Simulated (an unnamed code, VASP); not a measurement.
LaPPd3: VASP beside the unnamed code

```
La Pd P
1.0
    -4.55706    4.55706    4.55706
     4.55706   -4.55706    4.55706
     4.55706    4.55706   -4.55706
La Pd P
4 12 4
Direct
  0.00000 0.00000 0.00000
  0.00000 0.50000 0.50000
  0.50000 0.00000 0.50000
  0.50000 0.50000 0.00000
  0.31704 0.31704 0.54009
  0.68296 0.22305 0.00000
  0.77695 0.77695 0.45991
  0.22305 0.68296 0.00000
  0.54009 0.31704 0.31704
  0.00000 0.68296 0.22305
  0.45991 0.77695 0.77695
  0.00000 0.22305 0.68296
  0.31704 0.54009 0.31704
  0.22305 0.00000 0.68296
  0.77695 0.45991 0.77695
  0.68296 0.00000 0.22305
  0.62023 0.62023 0.62023
  0.37977 0.00000 0.00000
  0.00000 0.00000 0.37977
  0.00000 0.37977 0.00000
```

Alike in both runs: task relaxation of cell and atoms; functional PBE; dispersion D3(BJ); k mesh 6 × 6 × 6; occupations gaussian, width 0.1 eV; no spin polarisation.

|  | VASP | unnamed code |
| --- | --- | --- |
| version | VASP 6.6.1 | unnamed code |
| potentials or method | VASP PAW PBE potentials, release 64 (La, Pd, P) | scalar-relativistic, plane waves, PAW |
| plane-wave cutoff (eV) | 600 | 420 |
| valence electrons in the cell | 184 | 280 |

The unnamed code gave:

| Item | Value |
| --- | --- |
| relaxed volume (Å³/atom) | 18.17 |
| relaxed length of the cell vector where the two differ most in proportion (Å) | 7.787 |

Q: Which values does VASP return?

A: Relaxed volume (Å³/atom): 18.15; relaxed length of the cell vector where the two differ most in proportion (Å): 7.784.

VASP's potentials hold 184 valence electrons a cell and the unnamed code's 280, so a difference there can come from the potentials and not from the codes.

Neither program's run includes spin-orbit coupling.

Run times:

|  | VASP | unnamed code |
| --- | --- | --- |
| wall time | not given | 222 s |
| run on | 1 MPI rank | 8 threads |
| processor | AMD EPYC 7R13 (Zen 3) | Intel Xeon at 2.5 GHz (Skylake/Cascade Lake) |
| GPUs | 1 NVIDIA H100 GPU | none |
| launch command | `mpirun -np 1 vasp_std > vasp.out` | `dft run input.yaml --threads 8 --pin off --max-ram 22528MiB --backend cpu --events-out ev --progress --plain --runs-dir out` |

Each run was timed once on a shared host, so it is rough. The unnamed code's time covers its whole relaxation, of 7 steps. The unnamed code was a development build.
